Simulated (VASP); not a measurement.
ZrO2, a slab with vacuum:

```
Zr O
1.0
     3.13090    0.00000    0.00000
    -1.56545    2.71144    0.00000
     0.00000    0.00000   29.69126
Zr O
1 2
Direct
  0.33333 0.66667 0.30312
  0.66667 0.33333 0.34205
  0.66667 0.33333 0.26419
```

Base run:

- Program: VASP 6.6.1
- Functional: r2SCAN
- Potentials or basis: VASP PAW PBE potentials, release 64 (Zr_sv, O)
- Cutoff: 580 eV
- k mesh: 6 × 6 × 1
- Occupations: gaussian, width 0.01 eV
- Spin: no spin polarisation

Its results: band gap on the k mesh 2.13 eV (least direct gap 2.39 eV); largest force 0.022 eV/Å.

Q: The run is repeated on the same cell with these changes: functional from r2SCAN to PBE; cutoff from 580 eV to 520 eV; further incar settings from ALGO = Normal; EDIFF = 1e-06; NBANDS = 19 to ALGO = Normal; EDIFF = 1e-06; NBANDS = 19; NELMDL = -8. What comes out?

A: Band gap on the k mesh 1.74 eV (least direct gap 1.97 eV); largest force 0.338 eV/Å.

Caveats: the PAW data sets were made with another functional, which shifts forces and pressure a little (at least some runs).

A k mesh can miss the band edges.

Wall times with 3 atoms in the input: PBE single point, 59 s on one MPI rank of Intel Xeon 8481C; r2SCAN single point, 6.9 min on one MPI rank of Intel Xeon (Emerald Rapids). Launch command: `mpirun -np 1 vasp_std > vasp.out`. Each time covers all that its run computed. The hosts were shared with other jobs.
